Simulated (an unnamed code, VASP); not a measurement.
## Two plane-wave programs on Ge

```
Ge
1.0
     0.00000    2.93147    4.66976
     2.68568    0.00000    4.66976
     2.68568    2.93147    0.00000
Ge
4
Direct
  0.77632 0.77632 0.22368
  0.22368 0.22368 0.77632
  0.27274 0.72726 0.27274
  0.72726 0.27274 0.72726
```

Alike in both runs: task single point; functional PBEsol; k mesh 14 × 14 × 14; occupations gaussian, width 0.15 eV; no spin polarisation.

|  | VASP | unnamed code |
| --- | --- | --- |
| version | VASP 6.6.1 | unnamed code |
| potentials or method | VASP PAW PBE potentials, release 64 (Ge_d) | scalar-relativistic, plane waves, PAW |
| plane-wave cutoff (eV) | 520 | 420 |
| valence electrons in the cell | 56 | 56 |

VASP gave:

```
gap on the k mesh at the Fermi level (eV)                     : none
pressure (GPa)                                                : 0.5
traceless stress, the component that is largest in VASP (GPa) : -5.13
rms of the force components (eV/Å)                            : 0.141
```

Estimate the unnamed code's values.

gap on the k mesh at the Fermi level (eV): none; pressure (GPa): 0.6; traceless stress, the component that is largest in VASP (GPa): -5.12; rms of the force components (eV/Å): 0.142.

VASP's potentials were made for PBE, not for PBEsol. Atom by atom the forces differ by 0.001 eV/Å (rms over components). A gap of «none» marks a metal or a gap that the smearing closes. With one functional, cell and mesh, what is left measures potentials, basis and numerics.

How long it took:

- unnamed code: 90 s of wall time on 1 thread of an Intel Xeon Platinum 8259CL (Skylake/Cascade Lake), started by `dft run input.yaml --threads 1 --pin off --max-ram 2560MiB --backend cpu --events-out ev --progress --plain --runs-dir out`.

Each time is that of a single run on a host shared with other jobs, which can slow it. A time includes anything else that the run computed. The unnamed code was a development build. These times show the scale of the cost.
